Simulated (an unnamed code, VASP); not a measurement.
## One calculation of Tl3ICl2, two programs

```
Tl I Cl
1.0
     7.68619    0.00000    0.00000
    -3.84310    6.65644    0.00000
     0.00000    0.00000    4.40471
Tl I Cl
3 1 2
Direct
  0.50000 0.00000 0.50000
  0.50000 0.50000 0.50000
  0.00000 0.50000 0.50000
  0.00000 0.00000 0.00000
  0.33333 0.66667 0.00000
  0.66667 0.33333 0.00000
```

Change from the starting cell: species swapped into the SmB2Ru3 type (P6/mmm, No. 191).

Alike in both runs: functional PBE; k mesh 2 × 2 × 3; occupations gaussian, width 0.15 eV; no spin polarisation.

The unnamed code relaxed the structure, and its values are those at the end. VASP's run is a single point on that final structure, the one shown.

|  | VASP | unnamed code |
| --- | --- | --- |
| version | VASP 6.6.1 | unnamed code |
| potentials or method | VASP PAW PBE potentials, release 64 (Tl_d, I, Cl) | scalar-relativistic, plane waves, PAW |
| plane-wave cutoff (eV) | 500 | 420 |
| valence electrons in the cell | 60 | 70 |

```csv
,VASP,unnamed code,unnamed code less VASP
gap on the k mesh at the Fermi level (eV),0.59,0.59,-0.003
least direct gap on the mesh (eV),0.59,0.59,-0.003
pressure (GPa),0.6,0.7,+0.05
```

With one functional, cell and mesh, what is left measures potentials, basis and numerics. VASP's potentials hold 60 valence electrons a cell and the unnamed code's 70, so a difference there can come from the potentials and not from the codes.

The k mesh is coarse, so the values compare programs but aren't converged. Spin-orbit coupling is off throughout.

Cost of the runs:

|  | unnamed code | VASP |
| --- | --- | --- |
| wall time | 27 s | not given |
| run on | 1 thread | 1 core |
| processor | Intel Xeon at 2.5 GHz (Skylake/Cascade Lake) | Intel Xeon 8259CL |
| launch command | `dft run input.yaml --threads 1 --pin off --max-ram 2560MiB --backend cpu --events-out ev --progress --plain --runs-dir out` | `mpirun -np 1 vasp_std > vasp.out` |

Each run was timed once on a shared host, so it is rough. The unnamed code's time covers its whole relaxation, of 4 steps. The unnamed code was a development build. These times show the scale of the cost.
